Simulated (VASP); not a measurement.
# ErC3 (I-4m2) in VASP: single point with PBE

Aim: the single point of ErC3 with PBE.

All numbers are computed with VASP 6.6.1; they aren't measurements. Logs are shortened: lines on timing, memory, paths and dates and some standing lists are left out, and cuts for length are marked.

## (1) The cell of the first run

The structure is tetragonal, space group I-4m2 (No. 119). Conventional cell: a = 2.732 Å, b = 2.732 Å, c = 10.032 Å, α = 90.00°, β = 90.00°, γ = 90.00°. Er (site symmetry -4m2) has 14 C at 2.53 to 3.39 Å and 4 Er at 2.73 Å within 3.4 Å. C (site symmetry 2mm) has 2 C at 1.62 Å within 2.2 Å. C (site symmetry -4m2) has 4 C at 1.62 Å within 2.2 Å.

The cell was generated, and may not be a known phase.

## (2) Single point, PBE

The input, INCAR:

```
SYSTEM = ErC3
  ALGO = Normal
  EDIFF = 1E-6
  ENCUT = 600
  GGA = PE
  GGA_COMPAT = .False.
  ISIF = 2
  ISMEAR = 0
  LASPH = .True.
  LCHARG = .False.
  LMAXMIX = 6
  LREAL = .False.
  LWAVE = .False.
  NBANDS = 25
  NELM = 200
  PREC = Accurate
  SIGMA = 0.2
```

The input, KPOINTS:

```
k-points
0
Gamma
  7 7 7
  0 0 0
```

The input, POSCAR:

```
ErC3
1.0
   -1.3659735385      1.3659735385      5.0159163728
    1.3659735385     -1.3659735385      5.0159163728
    1.3659735385      1.3659735385     -5.0159163728
Er C
1 3
Direct
    0.0000000000      0.0000000000      0.0000000000
    0.3376956201      0.3376956201      0.0000000000
    0.6623043799      0.6623043799      0.0000000000
    0.2500000000      0.7500000000      0.5000000000
```

Potentials or basis: VASP PAW PBE potentials, release 64 (Er, C).

On the command line:

```console
$ cat potpaw_PBE.64/Er/POTCAR potpaw_PBE.64/C/POTCAR > POTCAR
$ mpirun -np 1 vasp_std > vasp.out
```

OUTCAR:

```text
SYSTEM = ErC3
   EDIFF = 1E-6
   ENCUT = 600
   GGA = PE
   ISIF = 2
   ISMEAR = 0
   LASPH = .True.
   LREAL = .False.
   NELM = 200
   PREC = Accurate

 ion  position               nearest neighbor table
   1  0.000  0.000  0.000-   3 2.53   3 2.53   3 2.53   2 2.53   3 2.53   2 2.53   2 2.53   2 2.53
                             4 2.86   4 2.86   4 2.86   4 2.86
   2  0.338  0.338  0.000-   4 1.62   4 1.62   1 2.53   1 2.53   1 2.53   1 2.53
   3  0.662  0.662  0.000-   4 1.62   4 1.62   1 2.53   1 2.53   1 2.53   1 2.53
   4  0.250  0.750  0.500-   2 1.62   3 1.62   2 1.62   3 1.62   1 2.86   1 2.86   1 2.86   1 2.86

  LATTYP: Found a body centered tetragonal cell.
 ALAT       =     2.7319470770
 C/A-ratio  =     3.6720450517

  Lattice vectors:

 A1 = (  -1.3659735385,   1.3659735385,   5.0159163728)
 A2 = (   1.3659735385,  -1.3659735385,   5.0159163728)
 A3 = (   1.3659735385,   1.3659735385,  -5.0159163728)

Analysis of symmetry for initial positions (statically):
=====================================================================
 Subroutine PRICEL returns:
 Original cell was already a primitive cell.

 Routine SETGRP: Setting up the symmetry group for a
 body centered tetragonal supercell.

 Subroutine GETGRP returns: Found  8 space group operations
 (whereof  8 operations were pure point group operations)
 out of a pool of 16 trial point group operations.

The static configuration has the point symmetry D_2d.

Analysis of symmetry for dynamics (positions and initial velocities):
=====================================================================
 Subroutine PRICEL returns:
 Original cell was already a primitive cell.

 Routine SETGRP: Setting up the symmetry group for a
 body centered tetragonal supercell.

 Subroutine GETGRP returns: Found  8 space group operations
 (whereof  8 operations were pure point group operations)
 out of a pool of 16 trial point group operations.

The dynamic configuration has the point symmetry D_2d.

 Subroutine INISYM returns: Found  8 space group operations
 (whereof  8 operations are pure point group operations),
 and found     1 'primitive' translations

----------------------------------------------------------------------------------------

                                     Primitive cell

  volume of cell :      37.4365

  direct lattice vectors                    reciprocal lattice vectors
    -1.365973539  1.365973539  5.015916373     0.000000000  0.366039302  0.099682683
     1.365973539 -1.365973539  5.015916373     0.366039302  0.000000000  0.099682683
     1.365973539  1.365973539 -5.015916373     0.366039302  0.366039302  0.000000000

  length of vectors
     5.375052044  5.375052044  5.375052044     0.379369750  0.379369750  0.517657745

  position of ions in fractional coordinates (direct lattice)
     0.000000000  0.000000000  0.000000000
     0.337695620  0.337695620  0.000000000
     0.662304380  0.662304380  0.000000000
     0.250000000  0.750000000  0.500000000

  ion indices of the primitive-cell ions
   primitive index   ion index
                 1           1
                 2           2
                 3           3
                 4           4

----------------------------------------------------------------------------------------

 KPOINTS: k-points

Automatic generation of k-mesh.
 Grid dimensions read from file:
 generate k-points for:    7    7    7

 Generating k-lattice:

  Cartesian coordinates                     Fractional coordinates (reciprocal lattice)
     0.000000000  0.052291329  0.014240383     0.142857143  0.000000000 -0.000000000
     0.052291329  0.000000000  0.014240383     0.000000000  0.142857143 -0.000000000
     0.052291329  0.052291329  0.000000000     0.000000000  0.000000000  0.142857143

  Length of vectors
     0.054195679  0.054195679  0.073951106

  Shift w.r.t. Gamma in fractional coordinates (k-lattice)
     0.000000000  0.000000000  0.000000000

 Subroutine IBZKPT returns following result:
 ===========================================

 Found     40 irreducible k-points:

 Following reciprocal coordinates:
            Coordinates               Weight
  0.000000  0.000000  0.000000      1.000000
  0.142857  0.000000 -0.000000      8.000000
  0.285714  0.000000 -0.000000      8.000000
  0.428571  0.000000  0.000000      8.000000
  0.142857  0.142857 -0.000000      8.000000
  0.285714  0.142857  0.000000     16.000000
[... 16 lines left out ...]
 -0.142857  0.285714  0.142857      8.000000
 -0.428571  0.428571  0.142857      8.000000
 [... further k-points ...]
   k-points           NKPTS =     40   k-points in BZ     NKDIM =     40   number of bands    NBANDS=     25
   number of dos      NEDOS =    301   number of ions     NIONS =      4
   total plane-waves  NPLWV = 110592
   dimension x,y,z NGX =    48 NGY =   48 NGZ =   48
   dimension x,y,z NGXF=    96 NGYF=   96 NGZF=   96
   ions per type =               1   3
   NGX,Y,Z   is equivalent  to a cutoff of  14.85, 14.85, 14.85 a.u.
   NGXF,Y,Z  is equivalent  to a cutoff of  29.69, 29.69, 29.69 a.u.
 SYSTEM =  ErC3
   PREC   = accura    normal or accurate (medium, high low for compatibility)
   ISTART =      0    job   : 0-new  1-cont  2-samecut
   ICHARG =      2    charge: 1-file 2-atom 10-const
   ISPIN  =      1    spin polarized calculation?
   LNONCOLLINEAR =      F non collinear calculations
   LSORBIT =      F    spin-orbit coupling
   LASPH  =      T    aspherical Exc in radial PAW
   ENCUT  =  600.0 eV  44.10 Ry    6.64 a.u.  10.74 10.74 10.74*2*pi/ulx,y,z
   NELM   =    200;   NELMIN=  2; NELMDL= -5     # of ELM steps
   EDIFF  = 0.1E-05   stopping-criterion for ELM
   LREAL  =      F    real-space projection
   EDIFFG = 0.1E-04   stopping-criterion for IOM
   NSW    =      0    number of steps for IOM
   IBRION =     -1    ionic relax: 0-MD 1-quasi-New 2-CG
   NFREE  =      0    steps in history (QN), initial steepest desc. (CG)
   ISIF   =      2    stress and relaxation
   ISYM   =      2    0-nonsym 1-usesym 2-fastsym
   POTIM  = 0.5000    time-step for ionic-motion
   TEBEG  =    0.0;   TEEND  =   0.0 temperature during run
   PSTRESS=    0.0 pullay stress
   NELECT =      34.0000    total number of electrons
   NUPDOWN=      -1.0000    fix difference up-down
   EMIN   =  10.00;   EMAX   =-10.00  energy-range for DOS
   EFERMI =   0.00;   METHOD = LEGACY
   ISMEAR =     0;   SIGMA  =   0.20  broadening in eV -4-tet -1-fermi 0-gaus
   EFERMI_NEDOS =   21; number of points for ismear=-14 and -15
   IALGO  =     38    algorithm
   IMIX   =      4    mixing-type and parameters
     AMIX     =   0.40;   BMIX     =  1.00
     AMIX_MAG =   1.60;   BMIX_MAG =  1.00
  volume/ion in A,a.u.               =       9.36        63.16
  Fermi-wavevector in a.u.,A,eV,Ry     =   1.585390  2.995953 34.197730  2.513462
  Thomas-Fermi vector in A             =   2.684862
   LORBIT       =      0    0 simple, 1 ext, 2 COOP (PROOUT), +10 PAW based schemes
   GGA     = PE    functional components
   LHFCALC =     F    Hartree Fock is set to
   AEXX    =    0.0000 exact exchange contribution
   IVDW    =     0    specifies the selected vdW correction
   LEPSILON=     F    determine dielectric tensor
   LRPA    =     F    only Hartree local field effects (RPA)
 non-spin polarized calculation
 Gauss-broadening in eV      SIGMA  =   0.20
  energy-cutoff  :      600.00
  volume of cell :       37.44
 maximum number of plane-waves:      1281
 NGX is ok and might be reduce to    48

 number of electron      34.0000002 magnetization

 Free energy of the ion-electron system (eV)
  ---------------------------------------------------
  ext. energy  EPLUGINS =         0.00000000
  ---------------------------------------------------
  free energy    TOTEN  =       -28.62778557 eV

  energy without entropy =      -28.36176299  energy(sigma->0) =      -28.49477428

 E-fermi :   6.6012     XC(G=0): -12.8879

 val. band max:        6.5775220353   @ k =  -0.2857   0.4286   0.1429
 cond. band min:       6.6017145384   @ k =  -0.4286  -0.4286   0.1429
 fundamental gap:      0.0241925030
 Fermi energy:         6.6011542333

 k-point     1 :       0.0000    0.0000    0.0000
  band No.  band energies     occupation
      1     -41.5999      2.00000
      2     -16.3312      2.00000
      3     -14.6167      2.00000
      4     -14.6167      2.00000
      5     -11.5703      2.00000
      6      -4.2603      2.00000
[... 17 lines left out ...]
     24      13.6116      0.00000
     25      13.6116      0.00000

 k-point     2 :       0.1429    0.0000   -0.0000
  band No.  band energies     occupation
      1     -41.5426      2.00000
      2     -16.2295      2.00000
      3     -15.2962      2.00000
      4     -14.5586      2.00000
      5     -11.1977      2.00000
      6      -4.3983      2.00000
[... 17 lines left out ...]
     24      13.7983      0.00000
     25      13.9488      0.00000

 k-point     3 :       0.2857    0.0000   -0.0000
  band No.  band energies     occupation
      1     -41.4109      2.00000
      2     -16.5868      2.00000
      3     -15.9813      2.00000
      4     -14.4256      2.00000
      5     -10.2677      2.00000
      6      -4.8799      2.00000
[... 17 lines left out ...]
     24      14.5286      0.00000
     25      15.5128      0.00000

 k-point     4 :       0.4286    0.0000    0.0000
  band No.  band energies     occupation
      1     -41.3022      2.00000
      2     -17.4757      2.00000
      3     -15.7627      2.00000
      4     -14.3160      2.00000
      5      -9.1848      2.00000
      6      -5.8715      2.00000
[... 17 lines left out ...]
     24      14.9654      0.00000
     25      15.2315      0.00000
[... 477 lines left out ...]
 k-point    22 :      -0.2857    0.2857    0.1429
  band No.  band energies     occupation
      1     -41.2476      2.00000
      2     -17.3723      2.00000
      3     -15.6614      2.00000
      4     -14.9069      2.00000
      5      -8.9279      2.00000
      6      -5.7740      2.00000
[... 17 lines left out ...]
     24      14.0883      0.00000
     25      14.7887      0.00000

 k-point    23 :      -0.1429    0.2857    0.1429
  band No.  band energies     occupation
      1     -41.3023      2.00000
      2     -17.4766      2.00000
      3     -15.7508      2.00000
      4     -14.3159      2.00000
      5      -9.2095      2.00000
      6      -5.9900      2.00000
[... 17 lines left out ...]
     24      15.0265      0.00000
     25      15.3131      0.00000

 k-point    24 :      -0.4286    0.4286    0.1429
  band No.  band energies     occupation
      1     -41.1220      2.00000
      2     -17.1250      2.00000
      3     -16.0812      2.00000
      4     -15.4763      2.00000
      5      -8.0922      2.00000
      6      -5.0354      2.00000
[... 17 lines left out ...]
     24      14.3390      0.00000
     25      16.1652      0.00000

 [... further k-points ...]

------------------------ aborting loop because EDIFF is reached ----------------------------------------

  FORCE on cell =-STRESS in cart. coord.  units (eV):
  Direction    XX          YY          ZZ          XY          YZ          ZX
  --------------------------------------------------------------------------------------
  -------------------------------------------------------------------------------------
  Total       -1.2045453     -1.2045453     -0.1793856      0.0000000      0.0000000      0.0000000
  in kB      -51.5512090    -51.5512090     -7.6772099      0.0000000      0.0000000      0.0000000
  external PRESSURE =     -36.9265427 kB  Pullay stress =       0.0000000 kB

 VOLUME and BASIS-vectors are now :
 -----------------------------------------------------------------------------
  energy-cutoff  :      600.00
  volume of cell :       37.44
      direct lattice vectors                 reciprocal lattice vectors
    -1.365973539  1.365973539  5.015916373     0.000000000  0.366039302  0.099682683
     1.365973539 -1.365973539  5.015916373     0.366039302  0.000000000  0.099682683
     1.365973539  1.365973539 -5.015916373     0.366039302  0.366039302  0.000000000

 POSITION                                       TOTAL-FORCE (eV/Angst)
 -----------------------------------------------------------------------------------
      0.00000      0.00000      0.00000         0.000000      0.000000     -0.000000
      0.00000      0.00000      3.38771        -0.000000     -0.000000     -0.437063
      0.00000      0.00000      6.64413         0.000000      0.000000      0.437063
      1.36597      0.00000      2.50796         0.000000      0.000000     -0.000000
 -----------------------------------------------------------------------------------
    total drift:                               -0.000000      0.000000      0.000000

  FREE ENERGIE OF THE ION-ELECTRON SYSTEM (eV)
  ---------------------------------------------------
  free  energy   TOTEN  =       -28.6277855745 eV

  energy  without entropy=      -28.3617629886  energy(sigma->0) =      -28.49477428
```

Run time: 15 min. Hardware: 1 thread of Intel Xeon (Emerald Rapids), shared host; peak memory 0.36 GiB.

Results:

* Free energy: -28.6278 eV
* Pressure: -3.7 GPa
* Largest force: 0.437 eV/Å
* Band gap on the k mesh: zero (bands 17 and 18 overlap by 0.05 eV)

Forces on the atoms (eV/Å):
```
Er   0.000  0.000  0.000
C    0.000  0.000 -0.437
C    0.000  0.000  0.437
C    0.000  0.000  0.000
```

Stress tensor (GPa, compression positive):
```
-5.16  0.00  0.00
 0.00 -5.16  0.00
 0.00  0.00 -0.77
```

Caveat: the cell stands under tension; spin-orbit coupling is left out, which moves the levels of the heavy elements; semilocal functionals describe open f shells poorly, which spoils levels, moments and volumes.

The gap in the log of VASP goes by the Fermi energy; the results here count the filled bands.